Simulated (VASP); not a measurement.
# InF3 (R-3c) in VASP: notebook

Runs on InF3. Level: LDA. Tasks: relaxation of the atoms, single point.

Everything below comes from runs of VASP 6.6.1. Logs are shortened: lines on timing, memory, paths and dates and some standing lists are left out, and cuts for length are marked.

## Step 1: The cell of the first run

It takes space group R-3c (No. 167, trigonal). The conventional cell has a = 5.410 Å, b = 5.410 Å, c = 14.378 Å, α = 90.00°, β = 90.00°, γ = 120.00°. In (site symmetry -3) has 6 F at 2.05 Å within 2.7 Å. Within 2.7 Å of F (site symmetry 2) lie 2 In at 2.05 Å.

## Step 2: Relaxation of the atoms, LDA

Contents of INCAR:

```
PREC = Accurate ; ENCUT = 520
EDIFF = 1E-7 ; ISMEAR = 0
SIGMA = 0.02 ; LREAL = F
LASPH = T ; NELM = 100
ALGO = Normal ; ISIF = 2
LWAVE = F ; LCHARG = F
IBRION = 2 ; NSW = 60
EDIFFG = -0.01 ; KPAR = 2
```

Contents of KPOINTS:

```
Automatic mesh
0
Gamma
  6 6 6
```

Contents of POSCAR:

```
InF3
1.0
    2.7051500000      1.5618190807      4.7925000000
   -2.7051500000      1.5618190807      4.7925000000
    0.0000000000     -3.1236381614      4.7925000000
In F
2 6
Direct
    0.0000000000      0.0000000000      0.0000000000
    0.5000000000      0.5000000000      0.5000000000
    0.8584000000      0.6416000000      0.2500000000
    0.2500000000      0.8584000000      0.6416000000
    0.6416000000      0.2500000000      0.8584000000
    0.1416000000      0.3584000000      0.7500000000
    0.7500000000      0.1416000000      0.3584000000
    0.3584000000      0.7500000000      0.1416000000
```

Potentials or basis: VASP PAW LDA potentials, release 64 (In_d, F).

Started as:

```sh
$ cat potpaw_LDA.64/In_d/POTCAR potpaw_LDA.64/F/POTCAR > POTCAR
$ mpirun -np 2 vasp_std > vasp.out
```

OUTCAR:

```text
PREC = Accurate
   ENCUT = 520
   EDIFF = 1E-7
   ISMEAR = 0
   LREAL = F
   LASPH = T
   NELM = 100
   ISIF = 2
   IBRION = 2
   NSW = 60
   EDIFFG = -0.01

 ion  position               nearest neighbor table
   1  0.000  0.000  0.000-   5 2.05   8 2.05   7 2.05   4 2.05   3 2.05   6 2.05   2 3.94   2 3.94
                             2 3.94   2 3.94   2 3.94   2 3.94
   2  0.500  0.500  0.500-   4 2.05   7 2.05   5 2.05   8 2.05   3 2.05   6 2.05   1 3.94   1 3.94
                             1 3.94   1 3.94   1 3.94   1 3.94
   3  0.858  0.642  0.250-   1 2.05   2 2.05
   4  0.250  0.858  0.642-   2 2.05   1 2.05
   5  0.642  0.250  0.858-   1 2.05   2 2.05
   6  0.142  0.358  0.750-   1 2.05   2 2.05
   7  0.750  0.142  0.358-   2 2.05   1 2.05
   8  0.358  0.750  0.142-   1 2.05   2 2.05

  LATTYP: Found a trigonal (rhomboedric) cell.
 ALAT       =     5.7205918936
 COS(alpha) =     0.5527701667

  Lattice vectors:

 A1 = (   2.7051500000,   1.5618190807,   4.7925000000)
 A2 = (  -2.7051500000,   1.5618190807,   4.7925000000)
 A3 = (   0.0000000000,  -3.1236381614,   4.7925000000)

Analysis of symmetry for initial positions (statically):
=====================================================================
 Subroutine PRICEL returns:
 Original cell was already a primitive cell.

 Routine SETGRP: Setting up the symmetry group for a
 trigonal (rhombohedral) supercell.

 Subroutine GETGRP returns: Found 12 space group operations
 (whereof  6 operations were pure point group operations)
 out of a pool of 12 trial point group operations.

The static configuration has the point symmetry S_6 .
 The point group associated with its full space group is D_3d.

Analysis of symmetry for dynamics (positions and initial velocities):
=====================================================================
 Subroutine PRICEL returns:
 Original cell was already a primitive cell.

 Routine SETGRP: Setting up the symmetry group for a
 trigonal (rhombohedral) supercell.

 Subroutine GETGRP returns: Found 12 space group operations
 (whereof  6 operations were pure point group operations)
 out of a pool of 12 trial point group operations.

The dynamic configuration has the point symmetry S_6 .
 The point group associated with its full space group is D_3d.

 Subroutine INISYM returns: Found 12 space group operations
 (whereof  6 operations are pure point group operations),
 and found     1 'primitive' translations

----------------------------------------------------------------------------------------

                                     Primitive cell

  volume of cell :     121.4886

  direct lattice vectors                    reciprocal lattice vectors
     2.705150000  1.561819081  4.792500000     0.184832634  0.106713171  0.069553121
    -2.705150000  1.561819081  4.792500000    -0.184832634  0.106713171  0.069553121
     0.000000000 -3.123638161  4.792500000     0.000000000 -0.213426342  0.069553121

  length of vectors
     5.720591894  5.720591894  5.720591894     0.224473696  0.224473696  0.224473696

  position of ions in fractional coordinates (direct lattice)
     0.000000000  0.000000000  0.000000000
     0.500000000  0.500000000  0.500000000
     0.858400000  0.641600000  0.250000000
     0.250000000  0.858400000  0.641600000
     0.641600000  0.250000000  0.858400000
     0.141600000  0.358400000  0.750000000
     0.750000000  0.141600000  0.358400000
     0.358400000  0.750000000  0.141600000

  ion indices of the primitive-cell ions
   primitive index   ion index
                 1           1
                 2           2
                 3           3
                 4           4
                 5           5
                 6           6
                 7           7
                 8           8

----------------------------------------------------------------------------------------

 KPOINTS: Automatic mesh

Automatic generation of k-mesh.
 Grid dimensions read from file:
 generate k-points for:    6    6    6

 Generating k-lattice:

  Cartesian coordinates                     Fractional coordinates (reciprocal lattice)
     0.030805439  0.017785529  0.011592187     0.166666667 -0.000000000  0.000000000
    -0.030805439  0.017785529  0.011592187    -0.000000000  0.166666667  0.000000000
     0.000000000 -0.035571057  0.011592187     0.000000000  0.000000000  0.166666667

  Length of vectors
     0.037412283  0.037412283  0.037412283

  Shift w.r.t. Gamma in fractional coordinates (k-lattice)
     0.000000000  0.000000000  0.000000000

 Subroutine IBZKPT returns following result:
 ===========================================

 Found     32 irreducible k-points:

 Following reciprocal coordinates:
            Coordinates               Weight
  0.000000  0.000000  0.000000      1.000000
  0.166667 -0.000000  0.000000      6.000000
  0.333333 -0.000000  0.000000      6.000000
  0.500000  0.000000  0.000000      3.000000
  0.166667  0.166667  0.000000      6.000000
  0.333333  0.166667  0.000000     12.000000
[... 16 lines left out ...]
  0.500000  0.500000  0.166667      6.000000
 -0.333333  0.500000  0.166667     12.000000
 [... further k-points ...]
   k-points           NKPTS =     32   k-points in BZ     NKDIM =     32   number of bands    NBANDS=     40
   number of dos      NEDOS =    301   number of ions     NIONS =      8
   total plane-waves  NPLWV = 110592
   dimension x,y,z NGX =    48 NGY =   48 NGZ =   48
   dimension x,y,z NGXF=    96 NGYF=   96 NGZF=   96
   ions per type =               2   6
   NGX,Y,Z   is equivalent  to a cutoff of  13.95, 13.95, 13.95 a.u.
   NGXF,Y,Z  is equivalent  to a cutoff of  27.90, 27.90, 27.90 a.u.
 SYSTEM =  unknown system
   PREC   = accura    normal or accurate (medium, high low for compatibility)
   ISTART =      0    job   : 0-new  1-cont  2-samecut
   ICHARG =      2    charge: 1-file 2-atom 10-const
   ISPIN  =      1    spin polarized calculation?
   LNONCOLLINEAR =      F non collinear calculations
   LSORBIT =      F    spin-orbit coupling
   LASPH  =      T    aspherical Exc in radial PAW
   ENCUT  =  520.0 eV  38.22 Ry    6.18 a.u.  10.64 10.64 10.64*2*pi/ulx,y,z
   NELM   =    100;   NELMIN=  2; NELMDL= -5     # of ELM steps
   EDIFF  = 0.1E-06   stopping-criterion for ELM
   LREAL  =      F    real-space projection
   EDIFFG = -.1E-01   stopping-criterion for IOM
   NSW    =     60    number of steps for IOM
   IBRION =      2    ionic relax: 0-MD 1-quasi-New 2-CG
   NFREE  =      1    steps in history (QN), initial steepest desc. (CG)
   ISIF   =      2    stress and relaxation
   ISYM   =      2    0-nonsym 1-usesym 2-fastsym
   POTIM  = 0.5000    time-step for ionic-motion
   TEBEG  =    0.0;   TEEND  =   0.0 temperature during run
   PSTRESS=    0.0 pullay stress
   NELECT =      68.0000    total number of electrons
   NUPDOWN=      -1.0000    fix difference up-down
   EMIN   =  10.00;   EMAX   =-10.00  energy-range for DOS
   EFERMI =   0.00;   METHOD = LEGACY
   ISMEAR =     0;   SIGMA  =   0.02  broadening in eV -4-tet -1-fermi 0-gaus
   EFERMI_NEDOS =   21; number of points for ismear=-14 and -15
   IALGO  =     38    algorithm
   IMIX   =      4    mixing-type and parameters
     AMIX     =   0.40;   BMIX     =  1.00
     AMIX_MAG =   1.60;   BMIX_MAG =  1.00
  volume/ion in A,a.u.               =      15.19       102.48
  Fermi-wavevector in a.u.,A,eV,Ry     =   1.349168  2.549558 24.766058  1.820254
  Thomas-Fermi vector in A             =   2.476777
   LORBIT       =      0    0 simple, 1 ext, 2 COOP (PROOUT), +10 PAW based schemes
   GGA     = CA    functional components
   LHFCALC =     F    Hartree Fock is set to
   AEXX    =    0.0000 exact exchange contribution
   IVDW    =     0    specifies the selected vdW correction
   LEPSILON=     F    determine dielectric tensor
   LRPA    =     F    only Hartree local field effects (RPA)
 conjugate gradient relaxation of ions
 non-spin polarized calculation
 Gauss-broadening in eV      SIGMA  =   0.02
  energy-cutoff  :      520.00
  volume of cell :      121.49
 maximum number of plane-waves:      3285
 NGX is ok and might be reduce to    48

--------------------------------------- Ionic step        1  -------------------------------------------

 number of electron      68.0000012 magnetization

 Free energy of the ion-electron system (eV)
  ---------------------------------------------------
  ext. energy  EPLUGINS =         0.00000000
  ---------------------------------------------------
  free energy    TOTEN  =       -40.27591433 eV

  energy without entropy =      -40.27591433  energy(sigma->0) =      -40.27591433

------------------------ aborting loop because EDIFF is reached ----------------------------------------

  FORCE on cell =-STRESS in cart. coord.  units (eV):
  Direction    XX          YY          ZZ          XY          YZ          ZX
  --------------------------------------------------------------------------------------
  -------------------------------------------------------------------------------------
  Total        0.2167168      0.2167168     -0.0387504      0.0000000      0.0000000     -0.0000000
  in kB        2.8580361      2.8580361     -0.5110353      0.0000000      0.0000000     -0.0000000
  external PRESSURE =       1.7350123 kB  Pullay stress =       0.0000000 kB
[... 153 lines left out ...]
  energy  without entropy=      -40.2866255547  energy(sigma->0) =      -40.28662555

--------------------------------------- Ionic step        5  -------------------------------------------

 number of electron      68.0000024 magnetization

 Free energy of the ion-electron system (eV)
  ---------------------------------------------------
  ext. energy  EPLUGINS =         0.00000000
  ---------------------------------------------------
  free energy    TOTEN  =       -40.28713023 eV

  energy without entropy =      -40.28713023  energy(sigma->0) =      -40.28713023

 E-fermi :  -1.6451     XC(G=0):  -9.6762

 val. band max:       -1.7663603326   @ k =   0.5000   0.5000   0.0000
 cond. band min:       2.3931392930   @ k =   0.0000   0.0000   0.0000
 fundamental gap:      4.1594996256
 Fermi energy:        -1.6451486489

 k-point     1 :       0.0000    0.0000    0.0000
  band No.  band energies     occupation
      1     -21.7533      2.00000
      2     -21.3097      2.00000
      3     -21.3097      2.00000
      4     -21.1447      2.00000
      5     -21.1127      2.00000
      6     -21.1127      2.00000
[... 1021 lines left out ...]
     39       9.7257      0.00000
     40      10.9606      0.00000

 [... further k-points ...]
[... 5 lines left out ...]
  --------------------------------------------------------------------------------------
  -------------------------------------------------------------------------------------
  Total       -1.1151498     -1.1151498     -1.2025368      0.0000000      0.0000000      0.0000000
  in kB      -14.7064667    -14.7064667    -15.8589162      0.0000000      0.0000000      0.0000000
  external PRESSURE =     -15.0906165 kB  Pullay stress =       0.0000000 kB
[... 23 lines left out ...]
  FREE ENERGIE OF THE ION-ELECTRON SYSTEM (eV)
  ---------------------------------------------------
  free  energy   TOTEN  =       -40.2871302310 eV

  energy  without entropy=      -40.2871302310  energy(sigma->0) =      -40.28713023

 reached required accuracy - stopping structural energy minimisation
```

It took 5.6 min on 2 MPI ranks of Intel Xeon Platinum 8259CL at 2.50GHz (Skylake/Cascade Lake), shared host; peak memory 0.32 GiB.

Results:

* Free energy: -40.2871 eV
* Energy gained by relaxing: 1.4 meV/atom
* Ionic steps: 5
* Pressure after relaxing: -1.5 GPa
* Band gap on the k mesh: 4.16 eV (least direct gap 4.22 eV)

Step by step:
```csv
step,energy change (eV),largest force (eV/Å),pressure (GPa)
1,0.0000,0.0956,0.17
2,-0.0025,0.0846,-0.03
3,-0.0081,0.0512,-0.64
4,-0.0107,0.0213,-1.87
5,-0.0112,0.0013,-1.51
```

Final structure:
```xyz
8
Lattice="2.7052 1.5618 4.7925 -2.7052 1.5618 4.7925 0.0000 -3.1236 4.7925" Properties=species:S:1:pos:R:3 pbc="T T T"
In    0.0000    0.0000    0.0000
In    0.0000    0.0000    7.1888
F     0.6245    1.5618    8.3869
F    -1.6648   -0.2401    8.3869
F     1.0403   -1.3217    8.3869
F    -0.6245   -1.5618    5.9906
F     1.6648    0.2401    5.9906
F    -1.0403    1.3217    5.9906
```

Caveat: spin-orbit coupling is left out, which moves the levels of the heavy elements.

(Continued in part 2 of 2.)
